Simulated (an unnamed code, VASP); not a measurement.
# One calculation of FePt, two programs

Contents of INCAR:

```
PREC = Accurate ; ENCUT = 520
EDIFF = 1E-8 ; ISMEAR = -1
SIGMA = 0.05 ; LREAL = F
LASPH = T ; NELM = 150
ALGO = Normal ; ISIF = 2
LWAVE = F ; LCHARG = F
ISPIN = 2 ; MAGMOM = 3 0
LORBIT = 11 ; LMAXMIX = 4
GGA = PE ; LEFG = T
NBANDS = 20
```

The input KPOINTS:

```
regular mesh
0
Gamma
  12 12 9
```

POSCAR

```
FePt
1.0
    2.7235000000      0.0000000000      0.0000000000
    0.0000000000      2.7235000000      0.0000000000
    0.0000000000      0.0000000000      3.7200000000
Fe Pt
1 1
Direct
    0.0000000000      0.0000000000      0.0000000000
    0.5000000000      0.5000000000      0.5000000000
```

Input for the unnamed code:

```yaml
crystal:
  lattice:
    - [2.7235, 0.0, 0.0]
    - [0.0, 2.7235, 0.0]
    - [0.0, 0.0, 3.72]
  atoms:
    - { symbol: Fe, position: [0.0, 0.0, 0.0], spin: 3.0 }
    - { symbol: Pt, position: [0.5, 0.5, 0.5] }
magnetization:
  spin_polarized: true
kpoints:
  mp_grid: { grid: [12, 12, 9] }
scf:
  occupations: { method: fermi_dirac, width: 0.05 }
hamiltonian:
  xc: pbe
  pseudopotentials: { kind: paw }
output:
  forces: true
  stress: true
  populations: true
  efg: { quadrupole_moments_barn: { Fe: 0.16 }, contact_densities: true }
  write_density: true
  write_potential: true
  elf: true
  volumetric_format: npy
```

Alike in both runs: task electric field gradients; functional PBE; k mesh 12 × 12 × 9; occupations fermi-dirac, width 0.05 eV; collinear spin.

```csv
,VASP,unnamed code
version,VASP 6.6.1,unnamed code
potentials or method,"VASP PAW PBE potentials, release 64 (Fe, Pt)","plane-wave PAW, scalar-relativistic"
plane-wave cutoff (eV),520,420
valence electrons in the cell,18,34
```

```csv
,VASP,unnamed code,unnamed code less VASP
pressure (GPa),3.1,3.6,+0.45
"traceless stress, the component that is largest in VASP (GPa)",0.75,0.70,-0.049
net moment per atom (μB),1.64,1.65,+0.004
size of the moment on the site where the two differ most (μB),0.33,0.39,+0.059
size of Vzz on the site where it differs most (V/Å²),67.8,37.2,-30.65
```

Site moments also hang on the region over which each program counts them. VASP's potentials hold 18 valence electrons a cell and the unnamed code's 34, so a difference there can come from the potentials and not from the codes.

Spin-orbit coupling is off throughout.

Cost of the runs:

- unnamed code: 20 s of wall time on 1 thread of an Arm Neoverse V2, started by `dft run input.yaml --threads 1 --pin off --max-ram 3072MiB --backend cpu --events-out ev --progress --plain --runs-dir out`.

Each run was timed once on a shared host, so it is rough. A time includes anything else that the run computed. The unnamed code was a development build.
